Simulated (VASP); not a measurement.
Set up this calculation in VASP 6.6.1, as the native input.

| Quantity | Value |
| --- | --- |
| Task | relaxation of cell and atoms |
| Functional | PBE |
| Potentials or basis | VASP PAW PBE potentials, release 64 (Ba_sv, Ca_sv, Ni) |
| Cutoff | 600 eV |
| k mesh | 4 × 4 × 4 |
| Occupations | gaussian, width 0.1 eV |
| Spin | no spin polarisation |
| Dipole correction | no |
| Further INCAR settings | ALGO = Fast; EDIFF = 1e-07; IBRION = 2; EDIFFG = -0.04; NSW = 90; ISIF = 3 |

The structure of Ba3CaNi lies in POSCAR:

```
Ba3CaNi
1.0
    5.2300697833      0.0000000000      0.0000000000
    0.0000000000      5.2300697833      0.0000000000
    0.0000000000      0.0000000000      5.2300697833
Ba Ca Ni
3 1 1
Direct
    0.0000000000      0.5000000000      0.5000000000
    0.5000000000      0.0000000000      0.5000000000
    0.5000000000      0.5000000000      0.0000000000
    0.5000000000      0.5000000000      0.5000000000
    0.0000000000      0.0000000000      0.0000000000
```

These files were run (other wordings do the same):

INCAR

```
SYSTEM = Ba3CaNi
PREC = Accurate
ENCUT = 600
EDIFF = 1E-7
ISMEAR = 0
SIGMA = 0.1
LREAL = .FALSE.
LASPH = .TRUE.
NELM = 100
ALGO = Fast
ISIF = 3
LWAVE = .FALSE.
LCHARG = .FALSE.
GGA = PE
IBRION = 2
NSW = 90
EDIFFG = -0.04
```

KPOINTS

```
regular mesh
0
G
  4 4 4
  0 0 0
```

Potentials or basis: VASP PAW PBE potentials, release 64 (Ba_sv, Ca_sv, Ni).

The run is started by

```sh
$ cat potpaw_PBE.64/Ba_sv/POTCAR potpaw_PBE.64/Ca_sv/POTCAR potpaw_PBE.64/Ni/POTCAR > POTCAR
$ mpirun -np 1 vasp_std > vasp.out
```

It gave:

| Quantity | Value |
| --- | --- |
| Relaxed volume | 56.89 Å³/atom |
| Relaxed cell | a = 6.577 Å, b = 6.577 Å, c = 6.577 Å, α = 90.00°, β = 90.00°, γ = 90.00° |
| Space group after relaxing (to 0.1 Å) | Pm-3m (No. 221) |
| Energy gained by relaxing | 19537.2 meV/atom |
| Ionic steps | 9 |
| Pressure after relaxing | 0.1 GPa |
| Band gap on the k mesh | zero (bands 25 and 26 overlap by 0.23 eV) |

Caveat: the volume moved by over 15 % at a fixed basis, so the end points are rough; spin-orbit coupling is left out, which moves the levels of the heavy elements.

It took 31 min on 1 thread of AMD EPYC 9R45 96-Core Processor (Zen 5), with other jobs on the host, peak memory 0.28 GiB.
